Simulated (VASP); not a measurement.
# HfS2 (P-3m1) in VASP: further runs, part 2 of 2

VASP 6.6.1. The steps go on from the part before.

**4. Single point, r2SCAN, non-collinear spin, zero start, spin-orbit coupling**

This run uses another cell than the first one, of 22.36 Å³/atom.

Contents of POSCAR:

```
HfS2
1.0
    3.6302959585      0.0000000000      0.0000000000
   -1.8151479792      3.1439285233      0.0000000000
    0.0000000000      0.0000000000      5.8783581506
Hf S
1 2
Direct
    0.0000000000      0.0000000000      0.0000000000
    0.3333333333      0.6666666667      0.2446279715
    0.6666666667      0.3333333333      0.7553720285
```

Contents of INCAR.step1:

```
SYSTEM = HfS2
PREC = Accurate
ENCUT = 550
ISMEAR = -1
SIGMA = 0.02
LREAL = .False.
LASPH = .True.
NELM = 200
MAGMOM = 0 0 0 0 0 0 0 0 0
LSORBIT = .True.
GGA_COMPAT = .False.
LMAXMIX = 4
NBANDS = 35
GGA = PE
ALGO = Normal
EDIFF = 1E-5
LWAVE = .True.
LCHARG = .False.
```

Contents of INCAR.step2:

```
SYSTEM = HfS2
PREC = Accurate
ENCUT = 550
EDIFF = 1E-6
ISMEAR = -1
SIGMA = 0.02
LREAL = .False.
LASPH = .True.
NELM = 200
ALGO = Normal
ISIF = 2
LWAVE = .False.
LCHARG = .False.
MAGMOM = 0 0 0 0 0 0 0 0 0
LORBIT = 11
LSORBIT = .True.
GGA_COMPAT = .False.
LORBMOM = .True.
LMAXMIX = 4
METAGGA = R2SCAN
LMIXTAU = .True.
NBANDS = 35
ISTART = 1
```

Contents of KPOINTS:

```
Automatic mesh
0
Gamma
  12 12 4
  0 0 0
```

Potentials or basis: VASP PAW PBE potentials, release 64 (Hf_pv, S).

Command:

```console
cat potpaw_PBE.64/Hf_pv/POTCAR potpaw_PBE.64/S/POTCAR > POTCAR
cp INCAR.step1 INCAR
mpirun -np 1 vasp_ncl > vasp.out
cp INCAR.step2 INCAR
mpirun -np 1 vasp_ncl > vasp.out
```

OUTCAR:

```text
SYSTEM = HfS2
   PREC = Accurate
   ENCUT = 550
   EDIFF = 1E-6
   ISMEAR = -1
   LREAL = .False.
   LASPH = .True.
   NELM = 200
   ISIF = 2
   LORBIT = 11
   LSORBIT = .True.
   METAGGA = R2SCAN
   ISTART = 1

 ion  position               nearest neighbor table
   1  0.000  0.000  0.000-   2 2.54   3 2.54   2 2.54   3 2.54   3 2.54   2 2.54
   2  0.333  0.667  0.245-   1 2.54   1 2.54   1 2.54
   3  0.667  0.333  0.755-   1 2.54   1 2.54   1 2.54

  LATTYP: Found a hexagonal cell.
 ALAT       =     3.6302959585
 C/A-ratio  =     1.6192503911

  Lattice vectors:

 A1 = (   3.6302959585,   0.0000000000,   0.0000000000)
 A2 = (  -1.8151479792,   3.1439285233,   0.0000000000)
 A3 = (   0.0000000000,   0.0000000000,   5.8783581506)

Analysis of symmetry for initial positions (statically):
=====================================================================
 Subroutine PRICEL returns:
 Original cell was already a primitive cell.

 Routine SETGRP: Setting up the symmetry group for a
 hexagonal supercell.

 Subroutine GETGRP returns: Found 12 space group operations
 (whereof 12 operations were pure point group operations)
 out of a pool of 24 trial point group operations.

The static configuration has the point symmetry D_3d.

Analysis of symmetry for dynamics (positions and initial velocities):
=====================================================================
 Subroutine PRICEL returns:
 Original cell was already a primitive cell.

 Routine SETGRP: Setting up the symmetry group for a
 hexagonal supercell.

 Subroutine GETGRP returns: Found 12 space group operations
 (whereof 12 operations were pure point group operations)
 out of a pool of 24 trial point group operations.

The dynamic configuration has the point symmetry D_3d.

Analysis of structural, dynamic, and magnetic symmetry:
=====================================================================
 Subroutine PRICEL returns:
 Original cell was already a primitive cell.

 Routine SETGRP: Setting up the symmetry group for a
 hexagonal supercell.

 Subroutine GETGRP returns: Found 12 space group operations
 (whereof 12 operations were pure point group operations)
[... 1097 lines left out ...]

 orbital moment (y)

 # of ion     p       d       tot
 ----------------------------------------
  1        -0.000  -0.000  -0.000
  2         0.000   0.000   0.000
  3         0.000   0.000   0.000
 ----------------------------------------
            0.000  -0.000  -0.000

 orbital moment (z)

 # of ion     p       d       tot
 ----------------------------------------
  1         0.000   0.000   0.000
  2         0.000   0.000   0.000
  3         0.000   0.000   0.000
 ----------------------------------------
            0.000   0.000   0.000

 Spin-Orbit-Coupling matrix elements

 Ion:    1  E_soc:     -1.2391134
 l=   1
     0.0000000    -0.2006333    -0.2009753
    -0.2006333     0.0000000    -0.2006333
    -0.2009753    -0.2006333     0.0000000
 l=   2
     0.0000000    -0.0012738     0.0000000    -0.0012738    -0.0043380
    -0.0012738     0.0000000    -0.0031899    -0.0015016    -0.0012738
     0.0000000    -0.0031899     0.0000000    -0.0031899     0.0000000
    -0.0012738    -0.0015016    -0.0031899     0.0000000    -0.0012738
    -0.0043380    -0.0012738     0.0000000    -0.0012738     0.0000000
 l=   3
     0.0000000     0.0000000     0.0000000     0.0000000     0.0000000     0.0000000     0.0000000
     0.0000000     0.0000000     0.0000000     0.0000000     0.0000000     0.0000000     0.0000000
     0.0000000     0.0000000     0.0000000     0.0000000     0.0000000     0.0000000     0.0000000
     0.0000000     0.0000000     0.0000000     0.0000000     0.0000000     0.0000000     0.0000000
[... 29 lines left out ...]
 l=   2
     0.0000000     0.0000000     0.0000000     0.0000000     0.0000000
     0.0000000     0.0000000     0.0000000     0.0000000     0.0000000
     0.0000000     0.0000000     0.0000000     0.0000000     0.0000000
     0.0000000     0.0000000     0.0000000     0.0000000     0.0000000
     0.0000000     0.0000000     0.0000000     0.0000000     0.0000000
 l=   3
     0.0000000     0.0000000     0.0000000     0.0000000     0.0000000     0.0000000     0.0000000
     0.0000000     0.0000000     0.0000000     0.0000000     0.0000000     0.0000000     0.0000000
     0.0000000     0.0000000     0.0000000     0.0000000     0.0000000     0.0000000     0.0000000
     0.0000000     0.0000000     0.0000000     0.0000000     0.0000000     0.0000000     0.0000000
     0.0000000     0.0000000     0.0000000     0.0000000     0.0000000     0.0000000     0.0000000
     0.0000000     0.0000000     0.0000000     0.0000000     0.0000000     0.0000000     0.0000000
     0.0000000     0.0000000     0.0000000     0.0000000     0.0000000     0.0000000     0.0000000

 total charge

# of ion       s       p       d       tot
------------------------------------------
    1        0.315   6.586   1.408   8.309
    2        1.331   2.460   0.000   3.791
    3        1.331   2.460   0.000   3.791
--------------------------------------------------
tot          2.978  11.506   1.408  15.892

 magnetization (x)

# of ion       s       p       d       tot
------------------------------------------
    1       -0.000   0.000   0.000  -0.000
    2        0.000   0.000   0.000   0.000
    3        0.000   0.000   0.000   0.000
--------------------------------------------------
tot         -0.000   0.000   0.000   0.000

 magnetization (y)

# of ion       s       p       d       tot
------------------------------------------
    1        0.000  -0.000   0.000  -0.000
    2        0.000   0.000   0.000   0.000
    3        0.000   0.000   0.000   0.000
--------------------------------------------------
tot          0.000   0.000   0.000   0.000

 magnetization (z)

# of ion       s       p       d       tot
------------------------------------------
    1        0.000   0.000   0.000   0.000
    2        0.000   0.000   0.000   0.000
    3        0.000   0.000   0.000   0.000
--------------------------------------------------
tot          0.000   0.000   0.000   0.000
```

OSZICAR.step1:

```text
N       E                     dE             d eps       ncg     rms          rms(c)
DAV:   1     0.113240123827E+03    0.11324E+03   -0.10788E+04  4878   0.118E+03
DAV:   2    -0.170610851210E+02   -0.13030E+03   -0.12404E+03  6115   0.275E+02
DAV:   3    -0.252168128610E+02   -0.81557E+01   -0.80804E+01  6204   0.561E+01
DAV:   4    -0.253675648164E+02   -0.15075E+00   -0.15047E+00  6391   0.881E+00
DAV:   5    -0.253707104311E+02   -0.31456E-02   -0.31448E-02  6275   0.124E+00    0.558E+01
DAV:   6    -0.236339268139E+02    0.17368E+01   -0.33277E+00  5473   0.104E+01    0.386E+01
DAV:   7    -0.235460563612E+02    0.87870E-01   -0.88907E-01  6064   0.593E+00    0.188E+01
DAV:   8    -0.235742216386E+02   -0.28165E-01   -0.13530E-01  6167   0.194E+00    0.319E+00
DAV:   9    -0.235453516835E+02    0.28870E-01   -0.85187E-02  5452   0.166E+00    0.949E-01
DAV:  10    -0.235452864153E+02    0.65268E-04   -0.15118E-02  6064   0.683E-01    0.459E-01
DAV:  11    -0.235453093544E+02   -0.22939E-04   -0.73137E-04  5917   0.156E-01    0.126E-01
DAV:  12    -0.235453255889E+02   -0.16234E-04   -0.23159E-05  6208   0.335E-02    0.633E-02
DAV:  13    -0.235453332571E+02   -0.76683E-05   -0.96481E-06  4547   0.206E-02
   1 F= -.23545333E+02 E0= -.23545333E+02  d E =-.382206E-10  mag=    -0.0000     0.0000    -0.0000
```

Wall time 46 min (1 thread of Oxide Virtual Turin-like, shared host); peak memory 0.53 GiB.

What came out:

- Free energy: -67.2565 eV
- Pressure: 0.2 GPa
- Largest force: 0.120 eV/Å
- Net moment: 0.00 μB per cell
- Valence electrons inside the program's atomic spheres: Hf 8.31; S 3.79

Forces in eV/Å, atoms in the order of the input:
```
Hf   0.000  0.000  0.000
S    0.000  0.000 -0.120
S    0.000  0.000  0.120
```

Moments on the atoms (μB; x, y, z):
```
Hf  0.00 0.00 0.00
S   0.00 0.00 0.00
S   0.00 0.00 0.00
```

Caveat: the PAW data sets were made with another functional, which shifts forces and pressure a little.

**5. Single point, r2SCAN, non-collinear spin, zero start, spin-orbit coupling (strain +1.0%)**

Contents of POSCAR:

```
HfS2
1.0
    3.6665989181      0.0000000000      0.0000000000
   -1.8332994590      3.1753678085      0.0000000000
    0.0000000000      0.0000000000      5.9371417321
Hf S
1 2
Direct
    0.0000000000      0.0000000000      0.0000000000
    0.3333333333      0.6666666667      0.2398138162
    0.6666666667      0.3333333333      0.7601861838
```

Contents of INCAR.step1:

```
SYSTEM = HfS2
  PREC = Accurate
  ENCUT = 550
  ISMEAR = -1
  SIGMA = 0.02
  LREAL = .False.
  LASPH = .True.
  NELM = 200
  LNONCOLLINEAR = .True.
  MAGMOM = 0 0 0 0 0 0 0 0 0
  LSORBIT = .True.
  GGA_COMPAT = .False.
  LMAXMIX = 4
  NBANDS = 35
  GGA = PE
  ALGO = Normal
  EDIFF = 1E-5
  LWAVE = .True.
  LCHARG = .False.
```

Contents of INCAR.step2:

```
SYSTEM = HfS2
  PREC = Accurate
  ENCUT = 550
  EDIFF = 1E-6
  ISMEAR = -1
  SIGMA = 0.02
  LREAL = .False.
  LASPH = .True.
  NELM = 200
  ALGO = Normal
  ISIF = 2
  LWAVE = .False.
  LCHARG = .False.
  LNONCOLLINEAR = .True.
  MAGMOM = 0 0 0 0 0 0 0 0 0
  LORBIT = 11
  LSORBIT = .True.
  GGA_COMPAT = .False.
  LORBMOM = .True.
  LMAXMIX = 4
  METAGGA = R2SCAN
  LMIXTAU = .True.
  NBANDS = 35
  ISTART = 1
```

KPOINTS is that of step 4.

Potentials or basis: VASP PAW PBE potentials, release 64 (Hf_pv, S).

Command:

```console
cat potpaw_PBE.64/Hf_pv/POTCAR potpaw_PBE.64/S/POTCAR > POTCAR
cp INCAR.step1 INCAR
mpirun -np 1 vasp_ncl > vasp.out
cp INCAR.step2 INCAR
mpirun -np 1 vasp_ncl > vasp.out
```

OUTCAR:

```text
SYSTEM = HfS2
   PREC = Accurate
   ENCUT = 550
   EDIFF = 1E-6
   ISMEAR = -1
   LREAL = .False.
   LASPH = .True.
   NELM = 200
   ISIF = 2
   LNONCOLLINEAR = .True.
   LORBIT = 11
   LSORBIT = .True.
   METAGGA = R2SCAN
   ISTART = 1

 ion  position               nearest neighbor table
   1  0.000  0.000  0.000-   2 2.55   3 2.55   2 2.55   3 2.55   3 2.55   2 2.55
   2  0.333  0.667  0.240-   1 2.55   1 2.55   1 2.55
   3  0.667  0.333  0.760-   1 2.55   1 2.55   1 2.55

  LATTYP: Found a hexagonal cell.
 ALAT       =     3.6665989181
 C/A-ratio  =     1.6192503911

  Lattice vectors:

 A1 = (   3.6665989181,   0.0000000000,   0.0000000000)
 A2 = (  -1.8332994590,   3.1753678085,   0.0000000000)
 A3 = (   0.0000000000,   0.0000000000,   5.9371417321)

[... 1209 lines left out ...]
     0.0000000     0.0000000     0.0000000     0.0000000     0.0000000     0.0000000     0.0000000
     0.0000000     0.0000000     0.0000000     0.0000000     0.0000000     0.0000000     0.0000000
     0.0000000     0.0000000     0.0000000     0.0000000     0.0000000     0.0000000     0.0000000
     0.0000000     0.0000000     0.0000000     0.0000000     0.0000000     0.0000000     0.0000000

 total charge

# of ion       s       p       d       tot
------------------------------------------
    1        0.313   6.571   1.386   8.270
    2        1.330   2.458   0.000   3.787
    3        1.330   2.458   0.000   3.787
--------------------------------------------------
tot          2.972  11.486   1.386  15.845

 magnetization (x)

# of ion       s       p       d       tot
------------------------------------------
    1        0.000   0.000   0.000   0.000
    2        0.000   0.000   0.000   0.000
    3        0.000   0.000   0.000   0.000
--------------------------------------------------
tot          0.000   0.000   0.000   0.000

 magnetization (y)

# of ion       s       p       d       tot
------------------------------------------
    1        0.000   0.000   0.000   0.000
    2        0.000   0.000   0.000   0.000
    3        0.000   0.000   0.000   0.000
--------------------------------------------------
tot          0.000   0.000   0.000   0.000

 magnetization (z)

# of ion       s       p       d       tot
------------------------------------------
    1        0.000   0.000   0.000   0.000
    2        0.000   0.000   0.000   0.000
    3        0.000   0.000   0.000   0.000
--------------------------------------------------
tot          0.000   0.000   0.000   0.000
```

OUTCAR.step1:

```text
SYSTEM = HfS2
   PREC = Accurate
   ENCUT = 550
   ISMEAR = -1
   LREAL = .False.
   LASPH = .True.
[... 1200 lines left out ...]
     0.0000000     0.0000000     0.0000000     0.0000000     0.0000000     0.0000000     0.0000000
     0.0000000     0.0000000     0.0000000     0.0000000     0.0000000     0.0000000     0.0000000
     0.0000000     0.0000000     0.0000000     0.0000000     0.0000000     0.0000000     0.0000000
     0.0000000     0.0000000     0.0000000     0.0000000     0.0000000     0.0000000     0.0000000
     0.0000000     0.0000000     0.0000000     0.0000000     0.0000000     0.0000000     0.0000000
     0.0000000     0.0000000     0.0000000     0.0000000     0.0000000     0.0000000     0.0000000

=======================================================================

 ========================================================
```

Run time: 18 min. Hardware: 1 thread of Oxide Virtual Turin-like, shared host; peak memory 0.53 GiB.

What came out:

| Property | Result |
| --- | --- |
| Free energy | -67.2579 eV |
| Pressure | -1.1 GPa |
| Largest force | 0.117 eV/Å |
| Net moment | 0.00 μB per cell |
| Valence electrons inside the program's atomic spheres | Hf 8.27; S 3.79 |

Forces on the atoms (eV/Å):
```
Hf   0.000  0.000  0.000
S    0.000  0.000 -0.117
S    0.000  0.000  0.117
```

Moments on the atoms (μB; x, y, z):
```
Hf  0.00 0.00 0.00
S   0.00 0.00 0.00
S   0.00 0.00 0.00
```

Caveat: the cell differs from its parent crystal (strain +1.0%); the PAW data sets were made with another functional, which shifts forces and pressure a little.

**6. Single point, r2SCAN, non-collinear spin, zero start, spin-orbit coupling (strain +3.0%)**

Contents of POSCAR:

```
HfS2
1.0
    3.7392048372      0.0000000000      0.0000000000
   -1.8696024186      3.2382463790      0.0000000000
    0.0000000000      0.0000000000      6.0547088951
Hf S
1 2
Direct
    0.0000000000      0.0000000000      0.0000000000
    0.3333333333      0.6666666667      0.2301663116
    0.6666666667      0.3333333333      0.7698336884
```

Contents of INCAR.step1:

```
  ALGO = Normal
  EDIFF = 1E-5
  ENCUT = 550
  GGA = PE
  GGA_COMPAT = False
  ISMEAR = 0
  LASPH = True
  LCHARG = False
  LMAXMIX = 4
  LREAL = False
  LSORBIT = True
  LWAVE = True
  MAGMOM = 0 0 0 0 0 0 0 0 0
  NBANDS = 35
  NELM = 200
  PREC = Accurate
  SIGMA = 0.01
```

Contents of INCAR.step2:

```
  ALGO = Normal
  EDIFF = 1E-6
  ENCUT = 550
  GGA_COMPAT = False
  ISIF = 2
  ISMEAR = 0
  ISTART = 1
  LASPH = True
  LCHARG = False
  LMAXMIX = 4
  LMIXTAU = True
  LORBIT = 11
  LORBMOM = True
  LREAL = False
  LSORBIT = True
  LWAVE = False
  MAGMOM = 0 0 0 0 0 0 0 0 0
  METAGGA = R2SCAN
  NBANDS = 35
  NELM = 200
  PREC = Accurate
  SIGMA = 0.01
```

Contents of KPOINTS:

```
k-points
0
Gamma
  12 12 4
```

Potentials or basis: VASP PAW PBE potentials, release 64 (Hf_pv, S).

Command:

```console
cat potpaw_PBE.64/Hf_pv/POTCAR potpaw_PBE.64/S/POTCAR > POTCAR
cp INCAR.step1 INCAR
mpirun -np 1 vasp_ncl > vasp.out
cp INCAR.step2 INCAR
mpirun -np 1 vasp_ncl > vasp.out
```

Run time: 45 min. Hardware: 1 thread of Oxide Virtual Turin-like, shared host; peak memory 0.58 GiB.

The run converged. Its results:

```yaml
Free_energy: -67.2118 eV
Pressure: -3.4 GPa
Largest_force: 0.113 eV/Å
Net_moment: 0.00 μB per cell
Valence_electrons_inside_the_program's_atomic_spheres: Hf 8.20; S 3.78
```

Forces in eV/Å, atoms in the order of the input:
```
Hf   0.000  0.000  0.000
S    0.000  0.000 -0.113
S    0.000  0.000  0.113
```

Stress tensor (GPa, compression positive):
```
-4.72  0.00  0.00
 0.00 -4.72  0.00
 0.00  0.00 -0.67
```

Moments on the atoms (μB; x, y, z):
```
Hf  0.00 0.00 0.00
S   0.00 0.00 0.00
S   0.00 0.00 0.00
```

Caveat: the cell differs from its parent crystal (strain +3.0%); the cell stands under tension; the PAW data sets were made with another functional, which shifts forces and pressure a little.

**7. The runs side by side**

| level | spin | cell | k mesh | cutoff (eV) | smearing | grid for exact exchange (PRECFOCK) | share of exact exchange | screening parameter | pressure (GPa) | moment (μB) | largest force (eV/Å) |
| --- | --- | --- | --- | --- | --- | --- | --- | --- | --- | --- | --- |
| HSE06 | off | a = 3.558, b = 3.558, c = 5.761 Å, angles 90.0, 90.0, 120.0°, 3 atoms, atomic positions A | 6 × 6 × 4 | 400 | gaussian 0.01 eV | Normal | 0.25 | 0.2079 1/Å | 3.2 | - | 0.20 |
| r2SCAN | non-collinear, zero start, SOC | a = 3.776, b = 3.776, c = 6.113 Å, angles 90.0, 90.0, 120.0°, 3 atoms, atomic positions B | 12 × 12 × 4 | 550 | gaussian 0.01 eV | - | - | - | -4.3 | 0.00 | 0.11 |
| r2SCAN | non-collinear, zero start, SOC | a = 3.630, b = 3.630, c = 5.878 Å, angles 90.0, 90.0, 120.0°, 3 atoms, atomic positions C | 12 × 12 × 4 | 550 | fermi-dirac 0.02 eV | - | - | - | 0.2 | 0.00 | 0.12 |
| r2SCAN | non-collinear, zero start, SOC | a = 3.667, b = 3.667, c = 5.937 Å, angles 90.0, 90.0, 120.0°, 3 atoms, atomic positions D | 12 × 12 × 4 | 550 | fermi-dirac 0.02 eV | - | - | - | -1.1 | 0.00 | 0.12 |
| r2SCAN | non-collinear, zero start, SOC | a = 3.739, b = 3.739, c = 6.055 Å, angles 90.0, 90.0, 120.0°, 3 atoms, atomic positions E | 12 × 12 × 4 | 550 | gaussian 0.01 eV | - | - | - | -3.4 | 0.00 | 0.11 |

Alike in all rows: task single point; potentials or basis VASP PAW PBE potentials, release 64 (Hf_pv, S).

Caveats: the PAW data sets were made with another functional, which shifts forces and pressure a little; the cell stands under pressure (at least some runs); the stress differs along the axes, from -6 to -1 GPa (at least some runs); the cell stands under tension (at least some runs).

Absolute energies hang on the potentials; compare differences alone.
